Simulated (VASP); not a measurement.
# Ni (P6_3/mmc) in VASP: further runs, part 2 of 2

VASP 6.6.1. Earlier steps stand in the parts before.

### Step 3. Single point, BLYP (10.52 Å³/atom)

This run uses another cell than the first one, of 10.52 Å³/atom.

INCAR

```
SYSTEM = Ni
PREC = Accurate
ENCUT = 520
EDIFF = 1E-6
ISMEAR = -1
SIGMA = 0.1
LREAL = .FALSE.
LASPH = .TRUE.
NELM = 100
ALGO = Normal
ISIF = 2
LWAVE = .FALSE.
LCHARG = .FALSE.
GGA = B5
ALDAX = 1.0
AGGAX = 1.0
AGGAC = 1.0
ALDAC = 0.0
NBANDS = 28
```

KPOINTS

```
Automatic mesh
0
G
  16 16 5
  0 0 0
```

POSCAR

```
Ni
1.0
    2.4558552945      0.0000000000      0.0000000000
   -1.2279276473      2.1268330731      0.0000000000
    0.0000000000      0.0000000000      8.0530940951
Ni
4
Direct
    0.0000000000      1.0000000000      0.0000000000
    0.0000000000      1.0000000000      0.5000000000
    0.3333333333      0.6666666667      0.2500000000
    0.6666666667      0.3333333333      0.7500000000
```

Potentials or basis: VASP PAW PBE potentials, release 64 (Ni).

Launch:

```bash
$ cat potpaw_PBE.64/Ni/POTCAR > POTCAR
$ mpirun -np 1 vasp_std > vasp.out
```

OUTCAR:

```text
SYSTEM = Ni
   PREC = Accurate
   ENCUT = 520
   EDIFF = 1E-6
   ISMEAR = -1
   LREAL = .FALSE.
   LASPH = .TRUE.
   NELM = 100
   ISIF = 2
   GGA = B5

 ion  position               nearest neighbor table
   1  0.000  0.000  0.000-   3 2.46   4 2.46   4 2.46   3 2.46   4 2.46   3 2.46
   2  0.000  0.000  0.500-   3 2.46   4 2.46   4 2.46   3 2.46   4 2.46   3 2.46
   3  0.333  0.667  0.250-   1 2.46   2 2.46   1 2.46   2 2.46   1 2.46   2 2.46
   4  0.667  0.333  0.750-   1 2.46   2 2.46   1 2.46   2 2.46   1 2.46   2 2.46

  LATTYP: Found a hexagonal cell.
 ALAT       =     2.4558552945
 C/A-ratio  =     3.2791403114

  Lattice vectors:

 A1 = (   2.4558552945,   0.0000000000,   0.0000000000)
 A2 = (  -1.2279276473,   2.1268330731,   0.0000000000)
 A3 = (   0.0000000000,   0.0000000000,   8.0530940951)

Analysis of symmetry for initial positions (statically):
=====================================================================
 Subroutine PRICEL returns:
 Original cell was already a primitive cell.

 Routine SETGRP: Setting up the symmetry group for a
 hexagonal supercell.

 Subroutine GETGRP returns: Found 24 space group operations
 (whereof 12 operations were pure point group operations)
 out of a pool of 24 trial point group operations.

The static configuration has the point symmetry D_3d.
 The point group associated with its full space group is D_6h.

Analysis of symmetry for dynamics (positions and initial velocities):
=====================================================================
 Subroutine PRICEL returns:
 Original cell was already a primitive cell.

 Routine SETGRP: Setting up the symmetry group for a
 hexagonal supercell.

 Subroutine GETGRP returns: Found 24 space group operations
 (whereof 12 operations were pure point group operations)
 out of a pool of 24 trial point group operations.

The dynamic configuration has the point symmetry D_3d.
 The point group associated with its full space group is D_6h.

 Subroutine INISYM returns: Found 24 space group operations
 (whereof 12 operations are pure point group operations),
 and found     1 'primitive' translations

----------------------------------------------------------------------------------------

                                     Primitive cell

  volume of cell :      42.0629

  direct lattice vectors                    reciprocal lattice vectors
     2.455855295  0.000000000  0.000000000     0.407190115  0.235091323  0.000000000
    -1.227927647  2.126833073  0.000000000     0.000000000  0.470182645  0.000000000
     0.000000000  0.000000000  8.053094095     0.000000000  0.000000000  0.124175874

  length of vectors
     2.455855295  2.455855295  8.053094095     0.470182645  0.470182645  0.124175874

  position of ions in fractional coordinates (direct lattice)
     0.000000000  0.000000000  0.000000000
     0.000000000  0.000000000  0.500000000
     0.333333333  0.666666667  0.250000000
     0.666666667  0.333333333  0.750000000

  ion indices of the primitive-cell ions
   primitive index   ion index
                 1           1
                 2           2
                 3           3
                 4           4

----------------------------------------------------------------------------------------

 KPOINTS: Automatic mesh

Automatic generation of k-mesh.
 Grid dimensions read from file:
 generate k-points for:   16   16    5

 Generating k-lattice:

  Cartesian coordinates                     Fractional coordinates (reciprocal lattice)
     0.025449382  0.014693208  0.000000000     0.062500000  0.000000000  0.000000000
     0.000000000  0.029386415  0.000000000     0.000000000  0.062500000  0.000000000
     0.000000000  0.000000000  0.024835175     0.000000000  0.000000000  0.200000000

  Length of vectors
     0.029386415  0.029386415  0.024835175

  Shift w.r.t. Gamma in fractional coordinates (k-lattice)
     0.000000000  0.000000000  0.000000000

 Subroutine IBZKPT returns following result:
 ===========================================

 Found     90 irreducible k-points:

 Following reciprocal coordinates:
            Coordinates               Weight
  0.000000  0.000000  0.000000      1.000000
  0.062500  0.000000  0.000000      6.000000
  0.125000  0.000000  0.000000      6.000000
  0.187500  0.000000  0.000000      6.000000
  0.250000  0.000000  0.000000      6.000000
  0.312500  0.000000  0.000000      6.000000
[... 16 lines left out ...]
  0.187500  0.187500  0.000000      6.000000
  0.250000  0.187500  0.000000     12.000000
 [... further k-points ...]
   k-points           NKPTS =     90   k-points in BZ     NKDIM =     90   number of bands    NBANDS=     28
   number of dos      NEDOS =    301   number of ions     NIONS =      4
   total plane-waves  NPLWV =  19440
   dimension x,y,z NGX =    18 NGY =   18 NGZ =   60
   dimension x,y,z NGXF=    36 NGYF=   36 NGZF=  120
   ions per type =               4
   NGX,Y,Z   is equivalent  to a cutoff of  12.18, 12.18, 12.39 a.u.
   NGXF,Y,Z  is equivalent  to a cutoff of  24.37, 24.37, 24.77 a.u.
 SYSTEM =  Ni
   PREC   = accura    normal or accurate (medium, high low for compatibility)
   ISTART =      0    job   : 0-new  1-cont  2-samecut
   ICHARG =      2    charge: 1-file 2-atom 10-const
   ISPIN  =      1    spin polarized calculation?
   LNONCOLLINEAR =      F non collinear calculations
   LSORBIT =      F    spin-orbit coupling
   LASPH  =      T    aspherical Exc in radial PAW
   ENCUT  =  520.0 eV  38.22 Ry    6.18 a.u.   4.57  4.57 14.97*2*pi/ulx,y,z
   NELM   =    100;   NELMIN=  2; NELMDL= -5     # of ELM steps
   EDIFF  = 0.1E-05   stopping-criterion for ELM
   LREAL  =      F    real-space projection
   EDIFFG = 0.1E-04   stopping-criterion for IOM
   NSW    =      0    number of steps for IOM
   IBRION =     -1    ionic relax: 0-MD 1-quasi-New 2-CG
   NFREE  =      0    steps in history (QN), initial steepest desc. (CG)
   ISIF   =      2    stress and relaxation
   ISYM   =      2    0-nonsym 1-usesym 2-fastsym
   POTIM  = 0.5000    time-step for ionic-motion
   TEBEG  =    0.0;   TEEND  =   0.0 temperature during run
   PSTRESS=    0.0 pullay stress
   NELECT =      40.0000    total number of electrons
   NUPDOWN=      -1.0000    fix difference up-down
   EMIN   =  10.00;   EMAX   =-10.00  energy-range for DOS
   EFERMI =   0.00;   METHOD = LEGACY
   ISMEAR =    -1;   SIGMA  =   0.10  broadening in eV -4-tet -1-fermi 0-gaus
   EFERMI_NEDOS =   21; number of points for ismear=-14 and -15
   IALGO  =     38    algorithm
   IMIX   =      4    mixing-type and parameters
     AMIX     =   0.40;   BMIX     =  1.00
     AMIX_MAG =   1.60;   BMIX_MAG =  1.00
  volume/ion in A,a.u.               =      10.52        70.96
  Fermi-wavevector in a.u.,A,eV,Ry     =   1.609886  3.042244 35.262676  2.591734
  Thomas-Fermi vector in A             =   2.705525
   LORBIT       =      0    0 simple, 1 ext, 2 COOP (PROOUT), +10 PAW based schemes
   GGA     = B5    functional components
   LHFCALC =     F    Hartree Fock is set to
   AEXX    =    0.0000 exact exchange contribution
   IVDW    =     0    specifies the selected vdW correction
   LEPSILON=     F    determine dielectric tensor
   LRPA    =     F    only Hartree local field effects (RPA)
 non-spin polarized calculation
  energy-cutoff  :      520.00
  volume of cell :       42.06
 maximum number of plane-waves:      1154
   NGX =  9   NGY =  9   NGZ = 29

 number of electron      39.9999979 magnetization

 Free energy of the ion-electron system (eV)
  ---------------------------------------------------
  ext. energy  EPLUGINS =         0.00000000
  ---------------------------------------------------
  free energy    TOTEN  =       -18.19723676 eV

  energy without entropy =      -17.84837746  energy(sigma->0) =      -18.02280711

 E-fermi :  10.1836     XC(G=0): -12.8599

 val. band max:       10.1814475321   @ k =   0.3750   0.1250   0.4000
 cond. band min:      10.1843686753   @ k =   0.2500   0.1875   0.2000
 fundamental gap:      0.0029211432
 Fermi energy:        10.1836478184

 k-point     1 :       0.0000    0.0000    0.0000
  band No.  band energies     occupation
      1       1.2329      2.00000
      2       3.5115      2.00000
      3       3.5115      2.00000
      4       5.5702      2.00000
      5       7.8240      2.00000
      6       7.8548      2.00000
[... 733 lines left out ...]
     27      21.4452      0.00000
     28      22.1929      0.00000

 [... further k-points ...]

------------------------ aborting loop because EDIFF is reached ----------------------------------------

  FORCE on cell =-STRESS in cart. coord.  units (eV):
  Direction    XX          YY          ZZ          XY          YZ          ZX
  --------------------------------------------------------------------------------------
  -------------------------------------------------------------------------------------
  Total        4.6193027      4.6193027      4.5917084     -0.0000000      0.0000000     -0.0000000
  in kB      175.9495079    175.9495079    174.8984366     -0.0000000      0.0000000     -0.0000000
  external PRESSURE =     175.5991508 kB  Pullay stress =       0.0000000 kB

 VOLUME and BASIS-vectors are now :
 -----------------------------------------------------------------------------
  energy-cutoff  :      520.00
  volume of cell :       42.06
      direct lattice vectors                 reciprocal lattice vectors
     2.455855295  0.000000000  0.000000000     0.407190115  0.235091323  0.000000000
    -1.227927647  2.126833073  0.000000000     0.000000000  0.470182645  0.000000000
     0.000000000  0.000000000  8.053094095     0.000000000  0.000000000  0.124175874

 POSITION                                       TOTAL-FORCE (eV/Angst)
 -----------------------------------------------------------------------------------
      0.00000      0.00000      0.00000        -0.000000     -0.000000      0.000000
      0.00000      0.00000      4.02655        -0.000000     -0.000000      0.000000
     -0.00000      1.41789      2.01327        -0.000000      0.000000     -0.000000
      1.22793      0.70894      6.03982         0.000000     -0.000000      0.000000
 -----------------------------------------------------------------------------------
    total drift:                                0.000000     -0.000000      0.000000

  FREE ENERGIE OF THE ION-ELECTRON SYSTEM (eV)
  ---------------------------------------------------
  free  energy   TOTEN  =       -18.1972367644 eV

  energy  without entropy=      -17.8483774635  energy(sigma->0) =      -18.02280711
```

OSZICAR:

```text
N       E                     dE             d eps       ncg     rms          rms(c)
DAV:   1     0.259559940176E+03    0.25956E+03   -0.17988E+04  5176   0.207E+03
DAV:   2    -0.640941393026E+01   -0.26597E+03   -0.25531E+03  5044   0.355E+02
DAV:   3    -0.215487275916E+02   -0.15139E+02   -0.14593E+02  5424   0.115E+02
DAV:   4    -0.217959735594E+02   -0.24725E+00   -0.24694E+00  5596   0.150E+01
DAV:   5    -0.218049528464E+02   -0.89793E-02   -0.89788E-02  6320   0.227E+00    0.188E+01
DAV:   6    -0.193375336700E+02    0.24674E+01   -0.26359E+01  5440   0.794E+01    0.105E+01
DAV:   7    -0.185474290643E+02    0.79010E+00   -0.66875E+00  5584   0.436E+01    0.940E+00
DAV:   8    -0.189365380486E+02   -0.38911E+00   -0.84014E+00  5816   0.538E+01    0.116E+01
DAV:   9    -0.181984948045E+02    0.73804E+00   -0.18073E+00  6144   0.278E+01    0.950E-01
DAV:  10    -0.181995362661E+02   -0.10415E-02   -0.92347E-02  5556   0.309E+00    0.499E-01
DAV:  11    -0.181978131973E+02    0.17231E-02   -0.32324E-03  6984   0.588E-01    0.277E-01
DAV:  12    -0.181974050615E+02    0.40814E-03   -0.31596E-04  5612   0.175E-01    0.149E-01
DAV:  13    -0.181972346953E+02    0.17037E-03   -0.40827E-04  6008   0.311E-01    0.307E-02
DAV:  14    -0.181972373165E+02   -0.26212E-05   -0.72952E-05  5512   0.125E-01    0.150E-02
DAV:  15    -0.181972367644E+02    0.55213E-06   -0.56166E-06  5064   0.388E-02
   1 F= -.18197237E+02 E0= -.18022807E+02  d E =-.348859E+00
```

stdout:

```text
POSCAR found type information on POSCAR Ni
 POSCAR found :  1 types and       4 ions
 scaLAPACK will be used
 -----------------------------------------------------------------------------
|                                                                             |
|                                                                             |
|     You enforced a specific xc type in the INCAR file but a different       |
|     I HOPE YOU KNOW WHAT YOU ARE DOING!                                     |
|                                                                             |
 -----------------------------------------------------------------------------

 LDA part: xc-table for (Slater(with rela. corr.)+VWN5), standard interpolation
 POSCAR, INCAR and KPOINTS ok, starting setup
 FFT: planning ... GRIDC
 FFT: planning ... GRID_SOFT
 FFT: planning ... GRID
 WAVECAR not read
 entering main loop
```

It took 58 s on 1 thread of Intel Xeon 6975P-C (Granite Rapids), shared host; peak memory 0.2 GiB.

Results:

* Free energy: -18.1972 eV
* Pressure: 17.6 GPa
* Band gap on the k mesh: zero (bands 20 and 21 overlap by 0.62 eV)

Stress tensor (GPa, compression positive):
```
17.59  0.00  0.00
 0.00 17.59  0.00
 0.00  0.00 17.49
```

Levels at points of the mesh, in eV from the Fermi level:
```csv
k point,band 16,band 17,band 18,band 19,band 20,band 21,band 22,band 23,band 24,band 25
"(0.00, 0.00, 0.00)",-1.05,-1.05,-0.73,-0.73,-0.48,-0.48,-0.10,-0.10,-0.03,6.26
"(0.50, 0.00, 0.00)",-0.01,0.02,0.09,0.09,0.11,0.58,1.65,2.80,3.36,7.12
```

Caveat: the cell stands under pressure; the PAW data sets were made with another functional, which shifts forces and pressure a little; the run has no spin polarisation.
